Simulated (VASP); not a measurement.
The system is Nb.

```
Nb
1.0
    -1.65882    1.65882    1.65882
     1.65882   -1.65882    1.65882
     1.65882    1.65882   -1.65882
Nb
1
Direct
  0.00000 0.00000 0.00000
```

```yaml
Program: VASP 6.6.1
Task: relaxation of cell and atoms
Functional: PBE
Dispersion: D3(BJ)
Potentials_or_basis: VASP PAW PBE potentials, release 64 (Nb_sv)
Cutoff: 500 eV
k_mesh: 18 × 18 × 18
Occupations: gaussian, width 0.1 eV
Spin: no spin polarisation
```

At the start: pressure -8.0 GPa; volume 18.26 Å³/atom.

**Question.** How do energy, volume and symmetry change on relaxing?

**Answer.** Over 7 steps the energy falls by 22.3 meV/atom and the volume is 17.40 Å³/atom (-4.7 %); space group Im-3m (No. 229, to 0.1 Å) before and after.

The path:
| step | energy change (eV) | largest force (eV/Å) | pressure (GPa) | volume (Å³) |
| --- | --- | --- | --- | --- |
| 1 | 0.0000 | 0.0000 | -8.01 | 18.26 |
| 2 | 0.0545 | 0.0000 | 18.14 | 15.95 |
| 3 | -0.0223 | 0.0000 | -0.23 | 17.42 |
| 4 | -0.0223 | 0.0000 | -0.02 | 17.40 |
| 5 | -0.0223 | 0.0000 | 0.15 | 17.38 |
| 6 | -0.0223 | 0.0000 | -0.23 | 17.42 |
| 7 | -0.0223 | 0.0000 | 0.00 | 17.40 |

Final structure:
```yaml
crystal:
  lattice:
    - [-1.63232, 1.63232, 1.63232]
    - [1.63232, -1.63232, 1.63232]
    - [1.63232, 1.63232, -1.63232]
  atoms:
    - { symbol: Nb, position: [0.00000, 0.00000, 0.00000] }
```

The PBE+D3(BJ) cell relaxation behind this took 68 s of wall time on one MPI rank of Intel Xeon 8481C. Command: `mpirun -np 1 vasp_std > vasp.out`. The host was shared with other jobs, which can slow a run.
